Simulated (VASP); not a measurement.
A run of VASP 6.6.1:

The input INCAR:

```
ALGO = Fast
EDIFF = 1E-6
ENCUT = 520
GGA = PE
ISIF = 2
ISMEAR = 0
LASPH = T
LCHARG = T
LELF = T
LREAL = F
LVHAR = T
LWAVE = F
NBANDS = 18
NELM = 100
PREC = Accurate
SIGMA = 0.01
```

Contents of KPOINTS:

```
k-points
0
Gamma
  12 12 4
```

POSCAR

```
Sb
1.0
    4.2524400684     -0.0000000289      0.0000000000
   -2.1262200092      3.6827211418      0.0000000000
    0.0000000000      0.0000000000      9.7057662000
Sb
4
Direct
    0.0000000000      0.0000000000      0.7892080000
    0.0000000000      0.0000000000      0.2107920000
    0.3333333333      0.6666666667      0.6269890000
    0.6666666667      0.3333333333      0.3730110000
```

Potentials or basis: VASP PAW PBE potentials, release 64 (Sb).

Command:

```bash
$ cat potpaw_PBE.64/Sb/POTCAR > POTCAR
$ mpirun -np 1 vasp_std > vasp.out
```

Hardware: 1 thread of AMD EPYC 9755 128-Core Processor, on a shared host.

**Question.** How long does it take, and how much memory?

**Answer.** Wall time 4.3 min on 1 thread of AMD EPYC 9755 128-Core Processor, with other jobs on the host, peak memory 0.3 GiB. Counts: scf iterations 14, k points 69.
